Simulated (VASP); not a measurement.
The system is B4Sb3As.

```xyz
8
Lattice="3.5537 0.0000 0.0000 0.0000 7.1074 0.0000 0.0000 0.0000 5.0257" Properties=species:S:1:pos:R:3 pbc="T T T"
As    0.0000    0.0000    0.0000
B     1.7768    0.0000    3.7692
B     0.0000    5.3305    1.2564
B     1.7768    3.5537    3.7692
B     0.0000    1.7768    1.2564
Sb    1.7768    5.3305    2.5128
Sb    0.0000    3.5537    0.0000
Sb    1.7768    1.7768    2.5128
```

* Program: VASP 6.6.1
* Task: relaxation of cell and atoms
* Functional: PBE
* Potentials or basis: VASP PAW PBE potentials, release 64 (As, B, Sb)
* Cutoff: 500 eV
* k mesh: 6 × 4 × 6
* Occupations: fermi-dirac, width 0.02 eV
* Spin: no spin polarisation

At the start: pressure 12.0 GPa; volume 15.87 Å³/atom.

Problem. How do energy, volume and symmetry change on relaxing?

Solution. Over 14 steps the energy falls by 90.4 meV/atom and the volume is 17.25 Å³/atom (+8.7 %); space group Pmm2 (No. 25, to 0.1 Å) before and after.

The path:
| step | energy change (eV) | largest force (eV/Å) | pressure (GPa) | volume (Å³) |
| --- | --- | --- | --- | --- |
| 1 | 0.0000 | 1.9310 | 11.96 | 126.93 |
| 2 | -0.3912 | 0.3839 | -7.08 | 149.96 |
| 3 | -0.5996 | 0.7205 | -1.43 | 140.64 |
| 4 | -0.6835 | 0.3992 | -0.70 | 139.22 |
| 5 | -0.7131 | 0.2729 | 0.20 | 137.79 |
| 6 | -0.7219 | 0.1581 | -0.01 | 138.00 |
| 7 | -0.7219 | 0.1508 | -0.02 | 138.01 |
| 8 | -0.7231 | 0.0736 | 0.00 | 137.99 |
| 9 | -0.7232 | 0.0575 | -0.01 | 138.00 |
| 10 | -0.7235 | 0.0216 | 0.02 | 137.98 |
| 11 | -0.7235 | 0.0250 | 0.03 | 137.97 |
| 12 | -0.7236 | 0.0087 | -0.02 | 138.03 |
| 13 | -0.7236 | 0.0064 | -0.04 | 138.05 |
| 14 | -0.7236 | 0.0040 | 0.02 | 137.98 |

Final structure:
```cif
data_structure
_symmetry_space_group_name_H-M 'P 1'
_symmetry_Int_Tables_number 1
_cell_length_a 3.6546
_cell_length_b 7.3112
_cell_length_c 5.1639
_cell_angle_alpha 90.000
_cell_angle_beta 90.000
_cell_angle_gamma 90.000
_cell_volume 137.98
loop_
_atom_site_label
_atom_site_type_symbol
_atom_site_fract_x
_atom_site_fract_y
_atom_site_fract_z
_atom_site_occupancy
As1 As 0.00000 0.00000 0.00410 1
B1 B 0.50000 0.00000 0.77861 1
B2 B 0.00000 0.76513 0.23977 1
B3 B 0.50000 0.50000 0.74017 1
B4 B 0.00000 0.23488 0.23977 1
Sb1 Sb 0.50000 0.75779 0.50008 1
Sb2 Sb 0.00000 0.50000 0.99742 1
Sb3 Sb 0.50000 0.24221 0.50008 1
```

The PBE cell relaxation behind this (8 atoms in its input) took 24 min on one MPI rank of virtual AMD Turin. Command: `mpirun -np 1 vasp_std > vasp.out`. The host was shared, so the time is rough.
